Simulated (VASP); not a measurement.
# GaN (P6_3mc) in VASP: further runs, part 2 of 2

VASP 6.6.1. Earlier steps stand in the parts before.

**3. Single point, r2SCAN**

POSCAR

```
GaN
1.0
    3.1816940850      0.0000000000      0.0000000000
   -1.5908470425      2.7554279047      0.0000000000
    0.0000000000      0.0000000000     10.3772903077
Ga N
4 4
Direct
    0.0000000000      0.0000000000     -0.0003613151
    0.3333333333      0.6666666667      0.2499322523
    0.0000000000      0.0000000000      0.4996386849
    0.6666666667      0.3333333333      0.7499322523
    0.0000000000      0.0000000000      0.1876438561
    0.3333333333      0.6666666667      0.4377852066
    0.0000000000      0.0000000000      0.6876438561
    0.6666666667      0.3333333333      0.9377852066
```

INCAR.step1

```
SYSTEM = GaN
PREC     = Accurate       ! precision mode
ENCUT    = 520            ! plane-wave cutoff, eV
ISMEAR   = 0              ! smearing method
SIGMA    = 0.01           ! smearing width, eV
LREAL    = .False.        ! projectors in reciprocal space
LASPH    = .True.         ! aspherical terms in the spheres
NELM     = 60             ! most SCF steps
NBANDS   = 46             ! bands
GGA      = PE             ! functional
ALGO     = Normal         ! electronic algorithm
EDIFF    = 1E-4           ! SCF threshold, eV
LWAVE    = .True.         ! write WAVECAR
LCHARG   = .False.        ! write CHGCAR
```

INCAR.step2

```
SYSTEM = GaN
PREC     = Accurate       ! precision mode
ENCUT    = 520            ! plane-wave cutoff, eV
EDIFF    = 1E-7           ! SCF threshold, eV
ISMEAR   = 0              ! smearing method
SIGMA    = 0.01           ! smearing width, eV
LREAL    = .False.        ! projectors in reciprocal space
LASPH    = .True.         ! aspherical terms in the spheres
NELM     = 60             ! most SCF steps
ALGO     = Normal         ! electronic algorithm
ISIF     = 2              ! what is computed and relaxed
LWAVE    = .False.        ! write WAVECAR
LCHARG   = .False.        ! write CHGCAR
METAGGA  = R2SCAN         ! meta-GGA
LMIXTAU  = .True.       
NBANDS   = 46             ! bands
ISTART   = 1
```

KPOINTS

```
regular mesh
0
Gamma
  12 12 4
  0 0 0
```

Potentials or basis: VASP PAW PBE potentials, release 64 (Ga_d, N).

Command:

```
$ cat potpaw_PBE.64/Ga_d/POTCAR potpaw_PBE.64/N/POTCAR > POTCAR
$ cp INCAR.step1 INCAR
$ mpirun -np 1 vasp_std > vasp.out
$ cp INCAR.step2 INCAR
$ mpirun -np 1 vasp_std > vasp.out
```

OUTCAR:

```text
SYSTEM = GaN
   PREC = Accurate
   ENCUT = 520
   EDIFF = 1E-7
   ISMEAR = 0
   LREAL = .False.
   LASPH = .True.
   NELM = 60
   ISIF = 2
   METAGGA = R2SCAN
   ISTART = 1

 ion  position               nearest neighbor table
   1  0.000  0.000  1.000-   8 1.95   8 1.95   8 1.95   5 1.95
   2  0.333  0.667  0.250-   5 1.95   5 1.95   5 1.95   6 1.95
   3  0.000  0.000  0.500-   6 1.95   6 1.95   6 1.95   7 1.95
   4  0.667  0.333  0.750-   7 1.95   7 1.95   7 1.95   8 1.95
   5  0.000  0.000  0.188-   2 1.95   2 1.95   2 1.95   1 1.95
   6  0.333  0.667  0.438-   3 1.95   3 1.95   3 1.95   2 1.95
   7  0.000  0.000  0.688-   4 1.95   4 1.95   4 1.95   3 1.95
   8  0.667  0.333  0.938-   1 1.95   1 1.95   1 1.95   4 1.95

  LATTYP: Found a hexagonal cell.
 ALAT       =     3.1816940850
 C/A-ratio  =     3.2615613037

  Lattice vectors:

 A1 = (   3.1816940850,   0.0000000000,   0.0000000000)
 A2 = (  -1.5908470425,   2.7554279047,   0.0000000000)
 A3 = (   0.0000000000,   0.0000000000,  10.3772903077)

Analysis of symmetry for initial positions (statically):
=====================================================================
 Subroutine PRICEL returns:
 Original cell was already a primitive cell.

 Routine SETGRP: Setting up the symmetry group for a
 hexagonal supercell.

 Subroutine GETGRP returns: Found 12 space group operations
 (whereof  6 operations were pure point group operations)
 out of a pool of 24 trial point group operations.

The static configuration has the point symmetry C_3v.
 The point group associated with its full space group is C_6v.

Analysis of symmetry for dynamics (positions and initial velocities):
=====================================================================
 Subroutine PRICEL returns:
 Original cell was already a primitive cell.

[... 142 lines left out ...]
  Fermi-wavevector in a.u.,A,eV,Ry     =   1.514288  2.861590 31.199091  2.293069
  Thomas-Fermi vector in A             =   2.623966
   LORBIT       =      0    0 simple, 1 ext, 2 COOP (PROOUT), +10 PAW based schemes
   METAGGA = R2SCAN    functional components
   LHFCALC =     F    Hartree Fock is set to
   AEXX    =    0.0000 exact exchange contribution
   IVDW    =     0    specifies the selected vdW correction
   LEPSILON=     F    determine dielectric tensor
   LRPA    =     F    only Hartree local field effects (RPA)
 non-spin polarized calculation
 Gauss-broadening in eV      SIGMA  =   0.01
  energy-cutoff  :      520.00
  volume of cell :       90.98
 maximum number of plane-waves:      2484
 NGX is ok and might be reduce to    24

 number of electron      71.9999984 magnetization

 Free energy of the ion-electron system (eV)
  ---------------------------------------------------
  ext. energy  EPLUGINS =         0.00000000
  ---------------------------------------------------
  free energy    TOTEN  =       -87.61628669 eV

  energy without entropy =      -87.61628669  energy(sigma->0) =      -87.61628669

 E-fermi :   5.1867     XC(G=0): -12.6678

 val. band max:        5.0923366904   @ k =   0.0000   0.0000   0.0000
 cond. band min:       7.3406165644   @ k =   0.0000   0.0000   0.0000
 fundamental gap:      2.2482798740
 Fermi energy:         5.1867457554

 k-point     1 :       0.0000    0.0000    0.0000
  band No.  band energies     occupation
      1     -11.7060      2.00000
      2     -11.1390      2.00000
      3     -11.1237      2.00000
      4     -10.7024      2.00000
      5      -8.7403      2.00000
      6      -8.7328      2.00000
[... 1165 lines left out ...]
     45      15.3049      0.00000
     46      16.3299      0.00000

 [... further k-points ...]

------------------------ aborting loop because EDIFF is reached ----------------------------------------

  FORCE on cell =-STRESS in cart. coord.  units (eV):
  Direction    XX          YY          ZZ          XY          YZ          ZX
  --------------------------------------------------------------------------------------
  -------------------------------------------------------------------------------------
  Total        0.6300830      0.6300830      0.5783552      0.0000000      0.0000000      0.0000000
  in kB       11.0962670     11.0962670     10.1852991      0.0000000      0.0000000      0.0000000
  external PRESSURE =      10.7926110 kB  Pullay stress =       0.0000000 kB

 VOLUME and BASIS-vectors are now :
 -----------------------------------------------------------------------------
  energy-cutoff  :      520.00
  volume of cell :       90.98
      direct lattice vectors                 reciprocal lattice vectors
     3.181694085  0.000000000  0.000000000     0.314297972  0.181460019  0.000000000
    -1.590847043  2.755427905  0.000000000     0.000000000  0.362920038  0.000000000
     0.000000000  0.000000000 10.377290308     0.000000000  0.000000000  0.096364270

 POSITION                                       TOTAL-FORCE (eV/Angst)
 -----------------------------------------------------------------------------------
      0.00000      0.00000     10.37354        -0.000000      0.000000      0.004083
     -0.00000      1.83695      2.59362         0.000000     -0.000000      0.009261
      0.00000      0.00000      5.18490         0.000000     -0.000000      0.004083
      1.59085      0.91848      7.78226        -0.000000      0.000000      0.009261
      0.00000      0.00000      1.94723        -0.000000     -0.000000     -0.007599
     -0.00000      1.83695      4.54302        -0.000000     -0.000000     -0.005744
      0.00000      0.00000      7.13588        -0.000000     -0.000000     -0.007599
      1.59085      0.91848      9.73167        -0.000000     -0.000000     -0.005744
 -----------------------------------------------------------------------------------
    total drift:                                0.000004      0.000007      0.090037

  FREE ENERGIE OF THE ION-ELECTRON SYSTEM (eV)
  ---------------------------------------------------
  free  energy   TOTEN  =       -87.6162866887 eV

  energy  without entropy=      -87.6162866887  energy(sigma->0) =      -87.61628669
```

OUTCAR.step1:

```text
SYSTEM = GaN
   PREC = Accurate
   ENCUT = 520
   ISMEAR = 0
   LREAL = .False.
   LASPH = .True.
   NELM = 60
[... 1423 lines left out ...]
     -0.00000      1.83695      4.54302        -0.000000     -0.000000      0.000462
      0.00000      0.00000      7.13588        -0.000000     -0.000000     -0.005313
      1.59085      0.91848      9.73167         0.000000      0.000000      0.000462
 -----------------------------------------------------------------------------------
    total drift:                               -0.000001     -0.000002     -0.001603

  FREE ENERGIE OF THE ION-ELECTRON SYSTEM (eV)
  ---------------------------------------------------
  free  energy   TOTEN  =       -48.5757607410 eV

  energy  without entropy=      -48.5757607410  energy(sigma->0) =      -48.57576074
```

OSZICAR.step1:

```text
N       E                     dE             d eps       ncg     rms          rms(c)
DAV:   1     0.765249139410E+03    0.76525E+03   -0.33057E+04  6092   0.291E+03
DAV:   2     0.973417017781E+02   -0.66791E+03   -0.63301E+03  5404   0.691E+02
DAV:   3    -0.451835168251E+02   -0.14253E+03   -0.13866E+03  6146   0.216E+02
DAV:   4    -0.562898813225E+02   -0.11106E+02   -0.11003E+02  6718   0.624E+01
DAV:   5    -0.566172496534E+02   -0.32737E+00   -0.32660E+00  6590   0.112E+01    0.154E+01
DAV:   6    -0.482877560414E+02    0.83295E+01   -0.24566E+01  9632   0.554E+01    0.414E+00
DAV:   7    -0.486184927291E+02   -0.33074E+00   -0.42955E+00  5860   0.113E+01    0.390E+00
DAV:   8    -0.485839117448E+02    0.34581E-01   -0.24298E-01  7802   0.571E+00    0.133E+00
DAV:   9    -0.485747914919E+02    0.91203E-02   -0.70579E-02  7850   0.310E+00    0.435E-01
DAV:  10    -0.485757382222E+02   -0.94673E-03   -0.81392E-03  5972   0.696E-01    0.226E-01
DAV:  11    -0.485758227825E+02   -0.84560E-04   -0.40809E-03  7374   0.731E-01    0.132E-01
DAV:  12    -0.485757607410E+02    0.62042E-04   -0.43236E-04  5274   0.205E-01
   1 F= -.48575761E+02 E0= -.48575761E+02  d E =-.484104E-32
```

Wall time 26 min (1 thread of Intel Xeon 8259CL, shared host); peak memory 0.33 GiB.

Results:

* Free energy: -87.6163 eV
* Pressure: 1.1 GPa
* Largest force: 0.009 eV/Å
* Band gap on the k mesh: 2.25 eV

Forces in eV/Å, atoms in the order of the input:
```
Ga   0.000  0.000  0.004
Ga   0.000  0.000  0.009
Ga   0.000  0.000  0.004
Ga   0.000  0.000  0.009
N    0.000  0.000 -0.008
N    0.000  0.000 -0.006
N    0.000  0.000 -0.008
N    0.000  0.000 -0.006
```

Stress tensor (GPa, compression positive):
```
1.11 0.00 0.00
0.00 1.11 0.00
0.00 0.00 1.02
```

Caveat: the PAW data sets were made with another functional, which shifts forces and pressure a little. A k mesh can miss the band edges.
